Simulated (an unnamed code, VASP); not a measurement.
## SnPb3Se4 in VASP and in the unnamed code

```
CELL_PARAMETERS angstrom
4.37117 0.00000 0.00000
0.00000 4.37117 0.00000
0.00000 0.00000 12.36338
ATOMIC_POSITIONS crystal
Sn 0.50000 0.50000 0.00000
Pb 0.00000 0.00000 0.75126
Pb 0.00000 0.00000 0.24874
Pb 0.50000 0.50000 0.50000
Se 0.00000 0.00000 0.00000
Se 0.50000 0.50000 0.24605
Se 0.00000 0.00000 0.50000
Se 0.50000 0.50000 0.75395
```

Alike in both runs: functional PBE; k mesh 8 × 8 × 4; occupations gaussian, width 0.1 eV; no spin polarisation.

The unnamed code relaxed the structure, and its values are those at the end. VASP's run is a single point on that final structure, the one shown.

```csv
,VASP,unnamed code
version,VASP 6.6.1,unnamed code
potentials or method,"VASP PAW PBE potentials, release 64 (Sn_d, Pb_d, Se)","scalar-relativistic, plane waves, PAW"
plane-wave cutoff (eV),520,420
valence electrons in the cell,80,120
```

```csv
,VASP,unnamed code,unnamed code less VASP
gap on the k mesh at the Fermi level (eV),none,none,-
pressure (GPa),0.0,0.0,+0.02
```

A gap of «none» marks a metal or a gap that the smearing closes. VASP's potentials hold 80 valence electrons a cell and the unnamed code's 120, so a difference there can come from the potentials and not from the codes.

Spin-orbit coupling is off throughout.

Run times:

|  | VASP | unnamed code |
| --- | --- | --- |
| wall time | not given | 26 s |
| run on | 1 core | 4 threads |
| processor | Intel Xeon 6975P-C (Granite Rapids) | Arm Neoverse V1 |
| launch command | `mpirun -np 1 vasp_std > vasp.out` | `dft run input.yaml --threads 4 --pin off --max-ram 8192MiB --backend cpu --events-out ev --progress --plain --runs-dir out` |

Each time is that of a single run on a shared host, so it is rough. The unnamed code's time covers its whole relaxation, of 2 steps. The unnamed code was a development build. These times show the scale of the cost.
